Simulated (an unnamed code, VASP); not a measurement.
## Two plane-wave programs on AlIr

```
Al Ir
1.0
     0.00000    2.99455    2.99455
     2.99455    0.00000    2.99455
     2.99455    2.99455    0.00000
Al Ir
2 2
Direct
  0.00000 0.00000 0.00000
  0.50000 0.50000 0.50000
  0.25000 0.25000 0.25000
  0.75000 0.75000 0.75000
```

Alike in both runs: task single point; functional LDA; k mesh 7 × 7 × 7; occupations fermi-dirac, width 0.0816 eV; no spin polarisation.

```csv
,VASP,unnamed code
version,VASP 6.6.1,unnamed code
potentials or method,"VASP PAW LDA potentials, release 64 (Al, Ir_sv_GW)","PAW with the unnamed code's default frozen-core files, scalar-relativistic"
plane-wave cutoff (eV),560,420
valence electrons in the cell,40,40
```

The unnamed code gave:

| Quantity | Value |
| --- | --- |
| pressure (GPa) | -6.1 |

Which values does VASP return?

Pressure (GPa): -6.2.

LDA's correlation is that of Perdew and Zunger in VASP and of Perdew and Wang (1992) in the unnamed code.

Neither program's run includes spin-orbit coupling.

Time and hardware:

- unnamed code: 6.5 s of wall time on 1 thread of an Intel Xeon Platinum 8259CL (Skylake/Cascade Lake), started by `dft run input.yaml --threads 1 --pin off --max-ram 2560MiB --backend cpu --events-out ev --progress --plain --runs-dir out`.

Each run was timed once on a shared host, so it is rough. A time includes anything else that the run computed. The unnamed code was a development build. These times show the scale of the cost.
